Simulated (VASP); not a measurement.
Wanted: the native input for a VASP 6.6.1 run.

```yaml
Task: single point
Functional: PBE
Potentials_or_basis: VASP PAW PBE potentials, release 64 (Hg)
Cutoff: 520 eV
k_mesh: 14 × 14 × 8
Occupations: fermi-dirac, width 0.05 eV
Spin: no spin polarisation
Dipole_correction: no
Further_INCAR_settings: ALGO = Normal; EDIFF = 1e-06; NBANDS = 19
```

The structure of Hg lies in POSCAR:

```
Hg
1.0
    3.2658516595      0.0000000000      0.0000000000
   -1.6329258297      2.8283105022      0.0000000000
    0.0000000000      0.0000000000      5.8260252931
Hg
2
Direct
    0.3333333333      0.6666666667      0.2500000000
    0.6666666667      0.3333333333      0.7500000000
```

One way to write it, as run:

INCAR

```
SYSTEM = Hg
PREC = Accurate
ENCUT = 520
EDIFF = 1E-6
ISMEAR = -1
SIGMA = 0.05
LREAL = .False.
LASPH = .True.
NELM = 100
ALGO = Normal
ISIF = 2
LWAVE = .False.
LCHARG = .False.
GGA = PE
NBANDS = 19
```

KPOINTS

```
Automatic mesh
0
Gamma
  14 14 8
  0 0 0
```

Potentials or basis: VASP PAW PBE potentials, release 64 (Hg).

The run is started by

```console
$ cat potpaw_PBE.64/Hg/POTCAR > POTCAR
$ mpirun -np 1 vasp_std > vasp.out
```

Results of the run:

```
Pressure               : 1.8 GPa
Band gap on the k mesh : zero (bands 12 and 13 overlap by 1.11 eV)
```

Caveat: spin-orbit coupling is left out, which moves the levels of the heavy elements.

Run time: 33 s on 1 thread of Intel(R) Xeon(R) Platinum 8488C (Sapphire Rapids), on a shared host, peak memory 0.24 GiB.
